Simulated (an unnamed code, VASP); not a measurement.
**CO2 in VASP and in the unnamed code**

```
C O
1.0
    12.00000    0.00000    0.00000
     0.00000   12.50000    0.00000
     0.00000    0.00000   13.00000
C O
1 2
Direct
  0.50000 0.50000 0.50000
  0.50000 0.50000 0.59005
  0.50000 0.50000 0.40995
```

Alike in both runs: task single point; functional RPBE; k mesh 1 × 1 × 1; occupations gaussian, width 0.01 eV; no spin polarisation.

|  | VASP | unnamed code |
| --- | --- | --- |
| version | VASP 6.6.1 | unnamed code |
| potentials or method | VASP PAW PBE potentials, release 64 (C_h, O_h) | scalar-relativistic, plane waves, PAW |
| plane-wave cutoff (eV) | 1000 | 420 |
| valence electrons in the cell | 16 | 16 |

VASP gave:

* rms of the force components (eV/Å): 0.201

Problem. Estimate the unnamed code's values.

Solution. rms of the force components (eV/Å): 0.207.

VASP's potentials were made for PBE, not for RPBE. Atom by atom the forces differ by 0.007 eV/Å (rms over components).

How long it took:

|  | VASP | unnamed code |
| --- | --- | --- |
| wall time | not given | 1.5 s |
| run on | 1 core | 4 threads |
| processor | Intel Xeon Platinum 8375C (Ice Lake) | Arm Neoverse V1 |
| launch command | `mpirun -np 1 vasp_gam > vasp.out` | `dft run input.yaml --threads 4 --pin off --max-ram 12288MiB --backend cpu --events-out ev --progress --plain --runs-dir out` |

Each run was timed once on a host shared with other jobs, which can slow it. A run may also have computed things that aren't shown. The unnamed code was a development build.
